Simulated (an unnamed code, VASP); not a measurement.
LiTa4O in VASP and in the unnamed code

```
Li Ta O
1.0
     2.88743    0.00000    0.00000
    -1.44372    2.50059    0.00000
     0.00000    0.00000   13.40824
Li Ta O
1 4 1
Direct
  0.00000 0.00000 0.50000
  0.66667 0.33333 0.69478
  0.00000 0.00000 0.88344
  0.00000 0.00000 0.11656
  0.66667 0.33333 0.30522
  0.66667 0.33333 0.00000
```

Change from the starting cell: species swapped into the NbWSe4 type (P-6m2, No. 187).

Alike in both runs: functional PBE; k mesh 12 × 12 × 4; occupations gaussian, width 0.1 eV; no spin polarisation.

The unnamed code relaxed the structure, and its values are those at the end. VASP's run is a single point on that final structure, the one shown.

|  | VASP | unnamed code |
| --- | --- | --- |
| version | VASP 6.6.1 | unnamed code |
| potentials or method | VASP PAW PBE potentials, release 64 (Li_sv, Ta_pv, O) | scalar-relativistic, plane waves, PAW |
| plane-wave cutoff (eV) | 520 | 420 |
| valence electrons in the cell | 53 | 61 |

```tsv
	VASP	unnamed code	unnamed code less VASP
gap on the k mesh at the Fermi level (eV)	none	none	-
rms of the force components (eV/Å)	0.014	0.000	-0.0133
```

A gap of «none» marks a metal or a gap that the smearing closes. VASP's potentials hold 53 valence electrons a cell and the unnamed code's 61, so a difference there can come from the potentials and not from the codes.

Neither program's run includes spin-orbit coupling. Noted on VASP's run: the cutoff is under 1.25 times that of the potentials, so the pressure is a little rough.

Time and hardware:

|  | VASP | unnamed code |
| --- | --- | --- |
| wall time | not given | 107 s |
| run on | 1 core | 1 thread |
| processor | Intel Xeon 8259CL | Arm Neoverse V2 |
| launch command | `mpirun -np 1 vasp_std > vasp.out` | `dft run input.yaml --threads 1 --pin off --max-ram 2560MiB --backend cpu --events-out ev --progress --plain --runs-dir out` |

Each run was timed once on a host shared with other jobs, which can slow it. The unnamed code's time covers its whole relaxation, of 5 steps. The unnamed code was a development build. These times show the scale of the cost.
